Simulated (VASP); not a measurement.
# Ca (P6_3/mmc) in VASP: single point with PBEsol

Aim: the single point of Ca with PBEsol.

All numbers are computed with VASP 6.6.1; they aren't measurements. Logs are shortened: lines on timing, memory, paths and dates and some standing lists are left out, and cuts for length are marked.

**1. The cell of the first run**

The structure is hexagonal, space group P6_3/mmc (No. 194). The conventional cell has a = 3.980 Å, b = 3.980 Å, c = 6.520 Å, α = 90.00°, β = 90.00°, γ = 120.00°. Ca (site symmetry -6m2) has 12 Ca at 3.98 to 3.99 Å within 5.2 Å.

This isn't the form of Ca at room conditions, which is fcc.

**2. Single point, PBEsol**

INCAR reads:

```
  PREC = Accurate
  ENCUT = 500
  EDIFF = 1E-6
  ISMEAR = -1
  SIGMA = 0.0272
  LREAL = F
  LASPH = T
  NELM = 120
  ALGO = Normal
  ISIF = 2
  LWAVE = F
  LCHARG = T
  GGA = PS
  LELF = T
  LVHAR = T
  NBANDS = 17
  GGA_COMPAT = F
```

KPOINTS reads:

```
Automatic mesh
0
Gamma
  8 8 4
```

POSCAR reads:

```
Ca
1.0
    3.9800000000      0.0000000000      0.0000000000
   -1.9900000000      3.4467811071      0.0000000000
    0.0000000000      0.0000000000      6.5200000000
Ca
2
Direct
    0.3333333333      0.6666666667      0.2500000000
    0.6666666667      0.3333333333      0.7500000000
```

Potentials or basis: VASP PAW PBE potentials, release 64 (Ca_sv).

Command:

```sh
cat potpaw_PBE.64/Ca_sv/POTCAR > POTCAR
mpirun -np 1 vasp_std > vasp.out
```

OUTCAR:

```text
PREC = Accurate
   ENCUT = 500
   EDIFF = 1E-6
   ISMEAR = -1
   LREAL = F
   LASPH = T
   NELM = 120
   ISIF = 2
   GGA = PS

 ion  position               nearest neighbor table
   1  0.333  0.667  0.250-
   2  0.667  0.333  0.750-

  LATTYP: Found a hexagonal cell.
 ALAT       =     3.9800000000
 C/A-ratio  =     1.6381909548

  Lattice vectors:

 A1 = (   3.9800000000,   0.0000000000,   0.0000000000)
 A2 = (  -1.9900000000,   3.4467811071,   0.0000000000)
 A3 = (   0.0000000000,   0.0000000000,   6.5200000000)

Analysis of symmetry for initial positions (statically):
=====================================================================
 Subroutine PRICEL returns:
 Original cell was already a primitive cell.

 Routine SETGRP: Setting up the symmetry group for a
 hexagonal supercell.

 Subroutine GETGRP returns: Found 24 space group operations
 (whereof 12 operations were pure point group operations)
 out of a pool of 24 trial point group operations.

The static configuration has the point symmetry D_3d.
 The point group associated with its full space group is D_6h.

Analysis of symmetry for dynamics (positions and initial velocities):
=====================================================================
 Subroutine PRICEL returns:
 Original cell was already a primitive cell.

 Routine SETGRP: Setting up the symmetry group for a
 hexagonal supercell.

 Subroutine GETGRP returns: Found 24 space group operations
 (whereof 12 operations were pure point group operations)
 out of a pool of 24 trial point group operations.

The dynamic configuration has the point symmetry D_3d.
 The point group associated with its full space group is D_6h.

 Subroutine INISYM returns: Found 24 space group operations
 (whereof 12 operations are pure point group operations),
 and found     1 'primitive' translations

----------------------------------------------------------------------------------------

                                     Primitive cell

  volume of cell :      89.4426

  direct lattice vectors                    reciprocal lattice vectors
     3.980000000  0.000000000  0.000000000     0.251256281  0.145062882  0.000000000
    -1.990000000  3.446781107  0.000000000     0.000000000  0.290125763  0.000000000
     0.000000000  0.000000000  6.520000000     0.000000000  0.000000000  0.153374233

[... 79 lines left out ...]
   LSORBIT =      F    spin-orbit coupling
   LASPH  =      T    aspherical Exc in radial PAW
   ENCUT  =  500.0 eV  36.75 Ry    6.06 a.u.   7.26  7.26 11.89*2*pi/ulx,y,z
   NELM   =    120;   NELMIN=  2; NELMDL= -5     # of ELM steps
   EDIFF  = 0.1E-05   stopping-criterion for ELM
   LREAL  =      F    real-space projection
   EDIFFG = 0.1E-04   stopping-criterion for IOM
   NSW    =      0    number of steps for IOM
   IBRION =     -1    ionic relax: 0-MD 1-quasi-New 2-CG
   NFREE  =      0    steps in history (QN), initial steepest desc. (CG)
   ISIF   =      2    stress and relaxation
   ISYM   =      2    0-nonsym 1-usesym 2-fastsym
   POTIM  = 0.5000    time-step for ionic-motion
   TEBEG  =    0.0;   TEEND  =   0.0 temperature during run
   PSTRESS=    0.0 pullay stress
   NELECT =      20.0000    total number of electrons
   NUPDOWN=      -1.0000    fix difference up-down
   EMIN   =  10.00;   EMAX   =-10.00  energy-range for DOS
   EFERMI =   0.00;   METHOD = LEGACY
   ISMEAR =    -1;   SIGMA  =   0.03  broadening in eV -4-tet -1-fermi 0-gaus
   EFERMI_NEDOS =   21; number of points for ismear=-14 and -15
   IALGO  =     38    algorithm
   IMIX   =      4    mixing-type and parameters
     AMIX     =   0.40;   BMIX     =  1.00
     AMIX_MAG =   1.60;   BMIX_MAG =  1.00
  volume/ion in A,a.u.               =      44.72       301.79
  Fermi-wavevector in a.u.,A,eV,Ry     =   0.993657  1.877740 13.433783  0.987355
  Thomas-Fermi vector in A             =   2.125555
   LORBIT       =      0    0 simple, 1 ext, 2 COOP (PROOUT), +10 PAW based schemes
   GGA     = PS    functional components
   LHFCALC =     F    Hartree Fock is set to
   AEXX    =    0.0000 exact exchange contribution
   IVDW    =     0    specifies the selected vdW correction
   LEPSILON=     F    determine dielectric tensor
   LRPA    =     F    only Hartree local field effects (RPA)
 non-spin polarized calculation
  energy-cutoff  :      500.00
  volume of cell :       89.44
 maximum number of plane-waves:      2292
 NGX is ok and might be reduce to    30

 number of electron      20.0000006 magnetization

 Free energy of the ion-electron system (eV)
  ---------------------------------------------------
  ext. energy  EPLUGINS =         0.00000000
  ---------------------------------------------------
  free energy    TOTEN  =        -4.23167712 eV

  energy without entropy =       -4.22791987  energy(sigma->0) =       -4.22979850

 E-fermi :   1.7204     XC(G=0):  -7.6283

 val. band max:        1.6126597149   @ k =   0.3750   0.2500   0.5000
 cond. band min:       1.7500572616   @ k =   0.2500   0.1250   0.0000
 fundamental gap:      0.1373975467
 Fermi energy:         1.7203677758

 k-point     1 :       0.0000    0.0000    0.0000
  band No.  band energies     occupation
      1     -40.3048      2.00000
      2     -40.2945      2.00000
      3     -21.4080      2.00000
      4     -21.3216      2.00000
      5     -21.3216      2.00000
      6     -21.3059      2.00000
[... 457 lines left out ...]
      4     -21.4014      2.00000
      5     -21.3319      2.00000
      6     -21.3319      2.00000
[... 9 lines left out ...]
     16       4.4417      0.00000
     17       5.3423      0.00000

 [... further k-points ...]

------------------------ aborting loop because EDIFF is reached ----------------------------------------

  FORCE on cell =-STRESS in cart. coord.  units (eV):
  Direction    XX          YY          ZZ          XY          YZ          ZX
  --------------------------------------------------------------------------------------
  -------------------------------------------------------------------------------------
  Total       -0.8595794     -0.8595794     -0.6847400      0.0000000      0.0000000      0.0000000
  in kB      -15.3975716    -15.3975716    -12.2656883      0.0000000      0.0000000      0.0000000
  external PRESSURE =     -14.3536105 kB  Pullay stress =       0.0000000 kB

 VOLUME and BASIS-vectors are now :
 -----------------------------------------------------------------------------
  energy-cutoff  :      500.00
  volume of cell :       89.44
      direct lattice vectors                 reciprocal lattice vectors
     3.980000000  0.000000000  0.000000000     0.251256281  0.145062882  0.000000000
    -1.990000000  3.446781107  0.000000000     0.000000000  0.290125763  0.000000000
     0.000000000  0.000000000  6.520000000     0.000000000  0.000000000  0.153374233

 POSITION                                       TOTAL-FORCE (eV/Angst)
 -----------------------------------------------------------------------------------
     -0.00000      2.29785      1.63000         0.000000     -0.000000      0.000000
      1.99000      1.14893      4.89000        -0.000000      0.000000      0.000000
 -----------------------------------------------------------------------------------
    total drift:                                0.000000     -0.000000      0.000000

  FREE ENERGIE OF THE ION-ELECTRON SYSTEM (eV)
  ---------------------------------------------------
  free  energy   TOTEN  =        -4.2316771240 eV

  energy  without entropy=       -4.2279198733  energy(sigma->0) =       -4.22979850
```

OSZICAR:

```text
N       E                     dE             d eps       ncg     rms          rms(c)
DAV:   1     0.167518082556E+03    0.16752E+03   -0.99233E+03  1020   0.102E+03
DAV:   2     0.482813249833E+01   -0.16269E+03   -0.16078E+03  1175   0.311E+02
DAV:   3    -0.395198531673E+01   -0.87801E+01   -0.87302E+01  1988   0.526E+01
DAV:   4    -0.422775144270E+01   -0.27577E+00   -0.27489E+00  1306   0.101E+01
DAV:   5    -0.424253640453E+01   -0.14785E-01   -0.14768E-01  1732   0.144E+00    0.324E+00
DAV:   6    -0.423529437776E+01    0.72420E-02   -0.16458E-02  1269   0.132E+00    0.195E+00
DAV:   7    -0.423189604344E+01    0.33983E-02   -0.28203E-02  1186   0.186E+00    0.104E-01
DAV:   8    -0.423164497086E+01    0.25107E-03   -0.22809E-03  1726   0.325E-01    0.385E-02
DAV:   9    -0.423167766824E+01   -0.32697E-04   -0.17791E-04  1446   0.828E-02    0.158E-02
DAV:  10    -0.423167830018E+01   -0.63195E-06   -0.18701E-05  1423   0.315E-02    0.511E-03
DAV:  11    -0.423167682739E+01    0.14728E-05   -0.59977E-07  1091   0.867E-03    0.257E-03
DAV:  12    -0.423167712402E+01   -0.29663E-06   -0.79836E-08   973   0.231E-03
   1 F= -.42316771E+01 E0= -.42297985E+01  d E =-.375725E-02
```

Run time: 39 s. Hardware: 1 thread of Intel Xeon (Emerald Rapids), shared host; peak memory 0.2 GiB.

Results:

* Free energy: -4.2317 eV
* Pressure: -1.4 GPa
* Band gap on the k mesh: zero (bands 10 and 11 overlap by 0.51 eV)

Levels at points of the mesh, in eV from the Fermi level:
```csv
k point,band 8,band 9,band 10,band 11,band 12,band 13
"(0.00, 0.00, 0.00)",-23.02,-3.98,-1.05,-0.26,2.17,2.19
"(0.50, 0.00, 0.00)",-23.04,-1.14,-0.72,0.24,0.37,1.30
"(0.00, 0.00, 0.50)",-23.03,-3.01,-3.01,1.33,1.33,2.18
"(0.50, 0.00, 0.50)",-23.05,-0.68,-0.68,0.04,0.04,1.40
```

Caveat: the PAW data sets were made with another functional, which shifts forces and pressure a little.

The gap in the log of VASP goes by the Fermi energy; the results here count the filled bands.